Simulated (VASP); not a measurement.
# Te2W in VASP: notebook, part 2 of 2

VASP 6.6.1. The steps go on from the part before.

### 3 Single point, PBE+D3(BJ)

This run uses another cell than the first one.

File INCAR:

```
SYSTEM = Te2W
ALGO = Normal
DIPOL = 0.5 0.5 0.500
EDIFF = 1E-6
ENCUT = 400
GGA = PE
GGA_COMPAT = .False.
IDIPOL = 3
ISIF = 2
ISMEAR = 0
IVDW = 12
LASPH = .True.
LCHARG = .False.
LDIPOL = .True.
LREAL = .False.
LWAVE = .False.
NBANDS = 20
NELM = 120
NELMDL = -8
PREC = Accurate
SIGMA = 0.02
```

File KPOINTS:

```
k-points
0
Gamma
  9 9 1
  0 0 0
```

File POSCAR:

```
Te2W
1.0
    3.5100000000      0.0000000000      0.0000000000
   -1.7550000000      3.0397491673      0.0000000000
    0.0000000000      0.0000000000     32.0000000000
W Te
1 2
Direct
    0.0000000000      0.0000000000      0.5000000000
    0.3333333333      0.6666666667      0.5545312500
    0.3333333333      0.6666666667      0.4454687500
```

Potentials or basis: VASP PAW PBE potentials, release 64 (W_sv, Te).

Launch:

```console
cat potpaw_PBE.64/W_sv/POTCAR potpaw_PBE.64/Te/POTCAR > POTCAR
mpirun -np 1 vasp_std > vasp.out
```

OUTCAR:

```text
SYSTEM = Te2W
   EDIFF = 1E-6
   ENCUT = 400
   GGA = PE
   ISIF = 2
   ISMEAR = 0
   IVDW = 12
   LASPH = .True.
   LREAL = .False.
   NELM = 120
   NELMDL = -8
   PREC = Accurate
 IVDW          = 12

 ion  position               nearest neighbor table
   1  0.000  0.000  0.500-   2 2.67   3 2.67   2 2.67   3 2.67   2 2.67   3 2.67
   2  0.333  0.667  0.555-   1 2.67   1 2.67   1 2.67   3 3.49
   3  0.333  0.667  0.445-   1 2.67   1 2.67   1 2.67   2 3.49

  LATTYP: Found a hexagonal cell.
 ALAT       =     3.5100000000
 C/A-ratio  =     9.1168091168

  Lattice vectors:

 A1 = (   3.5100000000,   0.0000000000,   0.0000000000)
 A2 = (  -1.7550000000,   3.0397491673,   0.0000000000)
 A3 = (   0.0000000000,   0.0000000000,  32.0000000000)

Analysis of symmetry for initial positions (statically):
=====================================================================
 Subroutine PRICEL returns:
 Original cell was already a primitive cell.

 Routine SETGRP: Setting up the symmetry group for a
 hexagonal supercell.

 Subroutine GETGRP returns: Found 12 space group operations
 (whereof 12 operations were pure point group operations)
 out of a pool of 24 trial point group operations.

The static configuration has the point symmetry D_3h.

Analysis of symmetry for dynamics (positions and initial velocities):
=====================================================================
 Subroutine PRICEL returns:
 Original cell was already a primitive cell.

 Routine SETGRP: Setting up the symmetry group for a
 hexagonal supercell.

 Subroutine GETGRP returns: Found 12 space group operations
 (whereof 12 operations were pure point group operations)
 out of a pool of 24 trial point group operations.

The dynamic configuration has the point symmetry D_3h.

 Subroutine INISYM returns: Found 12 space group operations
 (whereof 12 operations are pure point group operations),
 and found     1 'primitive' translations
[... 107 lines left out ...]
  Thomas-Fermi vector in A             =   1.776251
   LORBIT       =      0    0 simple, 1 ext, 2 COOP (PROOUT), +10 PAW based schemes
   GGA     = PE    functional components
   LHFCALC =     F    Hartree Fock is set to
   AEXX    =    0.0000 exact exchange contribution
   IVDW    =    12    specifies the selected vdW correction
   LEPSILON=     F    determine dielectric tensor
   LRPA    =     F    only Hartree local field effects (RPA)
 non-spin polarized calculation
 Gauss-broadening in eV      SIGMA  =   0.02
  energy-cutoff  :      400.00
  volume of cell :      341.42
 maximum number of plane-waves:      6224
 NGX is ok and might be reduce to    24
   NGX = 11   NGY = 11   NGZ =105

 dipolmoment           0.000000      0.000000      0.000000 electrons x Angstroem

 number of electron      26.0000001 magnetization

 dipolmoment           0.000000      0.000000     -0.000000 electrons x Angstroem

 Free energy of the ion-electron system (eV)
  ---------------------------------------------------
  ext. energy  EPLUGINS =         0.00000000
  ---------------------------------------------------
  free energy    TOTEN  =       -19.29781224 eV

  energy without entropy =      -19.29781224  energy(sigma->0) =      -19.29781224

 E-fermi :  -1.8965     XC(G=0):  -2.6523

 val. band max:       -2.0386440063   @ k =   0.3333   0.3333   0.0000
 cond. band min:      -1.0016839280   @ k =   0.3333   0.3333   0.0000
 fundamental gap:      1.0369600783
 Fermi energy:        -1.8964996418

 k-point     1 :       0.0000    0.0000    0.0000
  band No.  band energies     occupation
      1     -75.8069      2.00000
      2     -40.0613      2.00000
      3     -40.0238      2.00000
      4     -40.0238      2.00000
      5     -15.3427      2.00000
      6     -13.9232      2.00000
[... 265 lines left out ...]
     19       3.0356      0.00000
     20       5.2723      0.00000

------------------------ aborting loop because EDIFF is reached ----------------------------------------

 vacuum level on the upper side and lower side of the slab       (xc-potential included)        -0.006        -0.006

 Edisp (eV)   -1.18707

 E8    (eV) :    -0.5941

  FORCE on cell =-STRESS in cart. coord.  units (eV):
  Direction    XX          YY          ZZ          XY          YZ          ZX
  --------------------------------------------------------------------------------------
  -------------------------------------------------------------------------------------
  Total       1.82804     1.82804     4.53725     0.00000     0.00000     0.00000
  in kB       8.57832     8.57832    21.29159     0.00000     0.00000     0.00000
  external pressure =       12.82 kB  Pullay stress =        0.00 kB

 VOLUME and BASIS-vectors are now :
 -----------------------------------------------------------------------------
  energy-cutoff  :      400.00
  volume of cell :      341.42
      direct lattice vectors                 reciprocal lattice vectors
     3.510000000  0.000000000  0.000000000     0.284900285  0.164487256  0.000000000
    -1.755000000  3.039749167  0.000000000     0.000000000  0.328974512  0.000000000
     0.000000000  0.000000000 32.000000000     0.000000000  0.000000000  0.031250000

 POSITION                                       TOTAL-FORCE (eV/Angst)
 -----------------------------------------------------------------------------------
      0.00000      0.00000     16.00000        -0.000000      0.000000     -0.000000
     -0.00000      2.02650     17.74500         0.000000     -0.000000      1.305858
     -0.00000      2.02650     14.25500         0.000000      0.000000     -1.305858
 -----------------------------------------------------------------------------------
    total drift:                               -0.000000      0.000000     -0.000000

  FREE ENERGIE OF THE ION-ELECTRON SYSTEM (eV)
  ---------------------------------------------------
  free  energy   TOTEN  =       -20.4848801509 eV

  energy  without entropy=      -20.4848801509  energy(sigma->0) =      -20.48488015

 vacuum level on the upper side and lower side of the slab         2.779         2.779
```

stdout:

```text
POSCAR found type information on POSCAR W Te
 POSCAR found :  2 types and       3 ions
 scaLAPACK will be used
 LDA part: xc-table for (Slater+PW92), standard interpolation
 POSCAR, INCAR and KPOINTS ok, starting setup
 FFT: planning ... GRIDC
 FFT: planning ... GRID_SOFT
 FFT: planning ... GRID
 WAVECAR not read
 entering main loop
```

Run time: 97 s. Hardware: 1 thread of Intel Xeon 8481C, shared host; peak memory 0.35 GiB.

What came out:

```yaml
Free_energy: -20.4849 eV
Largest_force: 1.306 eV/Å
Band_gap_on_the_k_mesh: 1.04 eV
Dispersion_energy_per_atom: -0.396 eV
```

Forces on the atoms (eV/Å):
```
W    0.000  0.000  0.000
Te   0.000  0.000  1.306
Te   0.000  0.000 -1.306
```

Caveat: spin-orbit coupling is left out, which moves the levels of the heavy elements.

### 4 Single point, PBE+D3(BJ)

This run uses another cell than the first one.

File INCAR:

```
PREC = Accurate
ENCUT = 400
EDIFF = 1E-6
ISMEAR = 0
SIGMA = 0.02
LREAL = F
LASPH = T
NELM = 120
ALGO = Normal
ISIF = 2
LWAVE = F
LCHARG = F
LDIPOL = T
IDIPOL = 3
DIPOL = 0.5 0.5 0.500
GGA = PE
IVDW = 12
NBANDS = 20
GGA_COMPAT = F
NELMDL = -8
```

File KPOINTS:

```
Automatic mesh
0
Gamma
  9 9 1
```

File POSCAR:

```
Te2W
1.0
    3.6270000000      0.0000000000      0.0000000000
   -1.8135000000      3.1410741395      0.0000000000
    0.0000000000      0.0000000000     32.0000000000
W Te
1 2
Direct
    0.0000000000      0.0000000000      0.5000000000
    0.3333333333      0.6666666667      0.5532968750
    0.3333333333      0.6666666667      0.4467031250
```

Potentials or basis: VASP PAW PBE potentials, release 64 (W_sv, Te).

Launch:

```console
cat potpaw_PBE.64/W_sv/POTCAR potpaw_PBE.64/Te/POTCAR > POTCAR
mpirun -np 1 vasp_std > vasp.out
```

OUTCAR:

```text
PREC = Accurate
   ENCUT = 400
   EDIFF = 1E-6
   ISMEAR = 0
   LREAL = F
   LASPH = T
   NELM = 120
   ISIF = 2
   GGA = PE
   IVDW = 12
   NELMDL = -8
 IVDW          = 12

 ion  position               nearest neighbor table
   1  0.000  0.000  0.500-   2 2.70   3 2.70   2 2.70   3 2.70   2 2.70   3 2.70
   2  0.333  0.667  0.553-   1 2.70   1 2.70   1 2.70   3 3.41
   3  0.333  0.667  0.447-   1 2.70   1 2.70   1 2.70   2 3.41

  LATTYP: Found a hexagonal cell.
 ALAT       =     3.6270000000
 C/A-ratio  =     8.8227185001

[... 466 lines left out ...]
  Direction    XX          YY          ZZ          XY          YZ          ZX
  --------------------------------------------------------------------------------------
  -------------------------------------------------------------------------------------
  Total      -0.71059    -0.71059     4.06094     0.00000     0.00000     0.00000
  in kB      -3.12287    -3.12287    17.84684     0.00000     0.00000     0.00000
  external pressure =        3.87 kB  Pullay stress =        0.00 kB

 VOLUME and BASIS-vectors are now :
 -----------------------------------------------------------------------------
  energy-cutoff  :      400.00
  volume of cell :      364.57
      direct lattice vectors                 reciprocal lattice vectors
     3.627000000  0.000000000  0.000000000     0.275709953  0.159181216  0.000000000
    -1.813500000  3.141074140  0.000000000     0.000000000  0.318362431  0.000000000
     0.000000000  0.000000000 32.000000000     0.000000000  0.000000000  0.031250000

 POSITION                                       TOTAL-FORCE (eV/Angst)
 -----------------------------------------------------------------------------------
      0.00000      0.00000     16.00000        -0.000000      0.000000      0.000000
     -0.00000      2.09405     17.70550         0.000000      0.000000      1.196152
     -0.00000      2.09405     14.29450         0.000000     -0.000000     -1.196152
 -----------------------------------------------------------------------------------
    total drift:                                0.000000     -0.000000     -0.000000

  FREE ENERGIE OF THE ION-ELECTRON SYSTEM (eV)
  ---------------------------------------------------
  free  energy   TOTEN  =       -20.4227461861 eV

  energy  without entropy=      -20.4227461861  energy(sigma->0) =      -20.42274619

 vacuum level on the upper side and lower side of the slab         2.625         2.625
```

stdout:

```text
POSCAR found type information on POSCAR W Te
 POSCAR found :  2 types and       3 ions
 scaLAPACK will be used
 LDA part: xc-table for (Slater+PW92), standard interpolation
 POSCAR, INCAR and KPOINTS ok, starting setup
 FFT: planning ... GRIDC
 FFT: planning ... GRID_SOFT
 FFT: planning ... GRID
 WAVECAR not read
 entering main loop
```

Wall time 2.7 min (1 thread of Intel Xeon (Emerald Rapids), shared host); peak memory 0.35 GiB.

What came out:

```
Free energy                : -20.4227 eV
Largest force              : 1.196 eV/Å
Band gap on the k mesh     : 0.75 eV
Dispersion energy per atom : -0.373 eV
```

Forces on the atoms (eV/Å):
```
W    0.000  0.000  0.000
Te   0.000  0.000  1.196
Te   0.000  0.000 -1.196
```

Caveat: spin-orbit coupling is left out, which moves the levels of the heavy elements.

### 5 Summary

| cell | gap on the mesh (eV) | largest force (eV/Å) |
| --- | --- | --- |
| a = 3.568, b = 3.568, c = 32.000 Å, angles 90.0, 90.0, 120.0°, 3 atoms, atomic positions A | 1.05 | 0.31 |
| a = 3.510, b = 3.510, c = 32.000 Å, angles 90.0, 90.0, 120.0°, 3 atoms, atomic positions B | 1.04 | 1.31 |
| a = 3.627, b = 3.627, c = 32.000 Å, angles 90.0, 90.0, 120.0°, 3 atoms, atomic positions C | 0.75 | 1.20 |

Alike in all rows: task single point; level PBE+D3(BJ); potentials or basis VASP PAW PBE potentials, release 64 (W_sv, Te); no spin polarisation; k mesh 9 × 9 × 1; cutoff (eV) 400; smearing gaussian 0.02 eV.

Caveats: spin-orbit coupling is left out, which moves the levels of the heavy elements.

Absolute energies hang on the potentials; compare differences alone.
